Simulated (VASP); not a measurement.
Write the native input for VASP 6.6.1 that does the following.

```yaml
Task: single point
Functional: PBE
Potentials_or_basis: VASP PAW PBE potentials, release 64 (Ca_sv, Li_sv, F)
Cutoff: 750 eV
k_mesh: 6 × 6 × 6
Occupations: gaussian, width 0.02 eV
Spin: no spin polarisation
Dipole_correction: no
Further_INCAR_settings: ALGO = Normal; EDIFF = 1e-06; NBANDS = 25
```

The structure of LiCaF3 lies in POSCAR:

```
LiCaF3
1.0
    3.7854309414      0.0000000000      0.0000000000
    0.0000000000      3.7854309414      0.0000000000
    0.0000000000      0.0000000000      3.7854309414
Ca Li F
1 1 3
Direct
    0.0000000000      0.0000000000      0.0000000000
    0.5000000000      0.5000000000      0.5000000000
    0.5000000000      0.5000000000      0.0000000000
    0.0000000000      0.5000000000      0.5000000000
    0.5000000000      0.0000000000      0.5000000000
```

One way to write it, as run:

INCAR

```
PREC = Accurate
ENCUT = 750
EDIFF = 1E-6
ISMEAR = 0
SIGMA = 0.02
LREAL = F
LASPH = T
NELM = 120
ALGO = Normal
ISIF = 2
LWAVE = F
LCHARG = F
GGA = PE
NBANDS = 25
GGA_COMPAT = F
```

KPOINTS

```
Automatic mesh
0
Gamma
  6 6 6
```

Potentials or basis: VASP PAW PBE potentials, release 64 (Ca_sv, Li_sv, F).

Launch:

```sh
$ cat potpaw_PBE.64/Ca_sv/POTCAR potpaw_PBE.64/Li_sv/POTCAR potpaw_PBE.64/F/POTCAR > POTCAR
$ mpirun -np 1 vasp_std > vasp.out
```

Results of the run:

The pressure is -1.7 GPa. The band gap on the k mesh is 6.44 eV (least direct gap 6.55 eV).

Wall time 57 s on 1 thread of Intel(R) Xeon(R) Processor (Emerald Rapids), on a shared host, peak memory 0.22 GiB.
